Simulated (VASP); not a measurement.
A run of VASP 6.6.1 is set up as follows.

Contents of INCAR:

```
SYSTEM = Ni
PREC = Accurate
ENCUT = 600
EDIFF = 1E-6
ISMEAR = -1
SIGMA = 0.05
LREAL = .FALSE.
LASPH = .TRUE.
NELM = 120
ALGO = Normal
ISIF = 2
LWAVE = .FALSE.
LCHARG = .FALSE.
GGA = PE
ISYM = 0
NBANDS = 17
GGA_COMPAT = .FALSE.
```

Contents of KPOINTS:

```
Automatic mesh
0
G
  15 9 12
  0 0 0
```

POSCAR

```
Ni
1.0
    0.0000000000     -1.7677500000     -1.7677500000
   -3.5355000000     -1.7677500000     -1.7677500000
    0.0000000000      1.7677500000     -1.7677500000
Ni
2
Direct
    0.0000000000      0.0000000000      0.0000000000
    0.0000000000      0.5000000000      0.5000000000
```

Potentials or basis: VASP PAW PBE potentials, release 64 (Ni).

Run with:

```console
$ cat potpaw_PBE.64/Ni/POTCAR > POTCAR
$ mpirun -np 1 vasp_std > vasp.out
```

(1) Estimate the pressure.

(2) Estimate the band gap on the k mesh.

Answers

(1) -3.9 GPa.

(2) zero (bands 10 and 11 overlap by 0.62 eV).

Caveat: the cell stands under tension; the run has no spin polarisation.

Time and hardware: the PBE single point behind this (2 atoms in its input) took 4.2 min of wall time on one MPI rank of virtual AMD Turin. The host was shared, so the time is rough.
